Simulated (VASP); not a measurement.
Runs of VASP 6.6.1 on Cr. The structure is that of space group P6_3/mmc (No. 194), or close to it. The cells are those of the table. This isn't the form of Cr at room conditions, which is bcc.

| level | potentials or basis | cell | k mesh | cutoff (eV) | smearing | grid for exact exchange (PRECFOCK) | share of exact exchange | second try | gap on the mesh (eV) | pressure (GPa) | moment (μB) |
| --- | --- | --- | --- | --- | --- | --- | --- | --- | --- | --- | --- |
| PBEsol-based global hybrid with 25 % exact exchange | VASP PAW PBE potentials, release 64 (Cr_pv) | a = 2.535, b = 2.535, c = 4.135 Å, angles 90.0, 90.0, 120.0°, 2 atoms | 6 × 6 × 3 | 520 | fermi-dirac 0.05 eV | Normal | 0.25 | - | none | (b) | (a) |
| PBE | VASP PAW PBE potentials, release 64 (Cr_sv) | a = 2.714, b = 2.714, c = 4.410 Å, angles 90.0, 90.0, 120.0°, 2 atoms | 9 × 9 × 5 | 700 | gaussian 0.1 eV | - | - | - | none | -26.0 | 1.72 |
| PBE | VASP PAW PBE potentials, release 64 (Cr_pv) | a = 2.714, b = 2.714, c = 4.410 Å, angles 90.0, 90.0, 120.0°, 2 atoms | 11 × 11 × 6 | 530 | gaussian 0.015 eV | - | - | not_converged | none | -25.7 | 1.75 |
| LDA | VASP PAW LDA potentials, release 64 (Cr_pv) | a = 2.750, b = 2.750, c = 4.468 Å, angles 90.0, 90.0, 120.0°, 2 atoms | 11 × 11 × 6 | 520 | fermi-dirac 0.05 eV | - | - | - | none | -40.8 | 1.28 |
| PBE | VASP PAW PBE potentials, release 64 (Cr_pv) | a = 2.714, b = 2.714, c = 4.410 Å, angles 90.0, 90.0, 120.0°, 2 atoms | 11 × 11 × 6 | 530 | gaussian 0.02 eV | - | - | not_converged | none | -25.7 | 1.75 |

Alike in all rows: task single point; spin collinear, ferromagnetic start.

**Question.** Estimate the missing entries.

**Answer.** (a) 0.17; (b) -11.5.

Caveats: some runs use coarse meshes; an empty level that is flat over the whole mesh can mark a ghost state of the potentials, or a narrow d or f band (at least some runs); the cell stands under tension (at least some runs); the PAW data sets were made with another functional, which shifts forces and pressure a little (at least some runs); the stress differs along the axes, from -28 to -23 GPa (at least some runs); the stress differs along the axes, from -43 to -37 GPa (at least some runs).

A gap of «none» marks levels without a gap at the run's occupations.

The runs don't all hold the same shells in valence.

Timing: 5 timed runs behind this (inputs of 2 atoms) took 43 s to 2.3 h of wall time each (median 90 s), on 1 to 4 MPI ranks of various AMD EPYC and Intel Xeon processors. Among them: PBE single point (3 runs), 43 s to 1.8 min each on 1 to 4 MPI ranks; LDA single point, 90 s on one MPI rank. Launch command of the longest: `mpirun -np 1 vasp_std > vasp.out`. The times give a sense of scale, and aren't a controlled comparison. The machines were shared, so the times are rough.
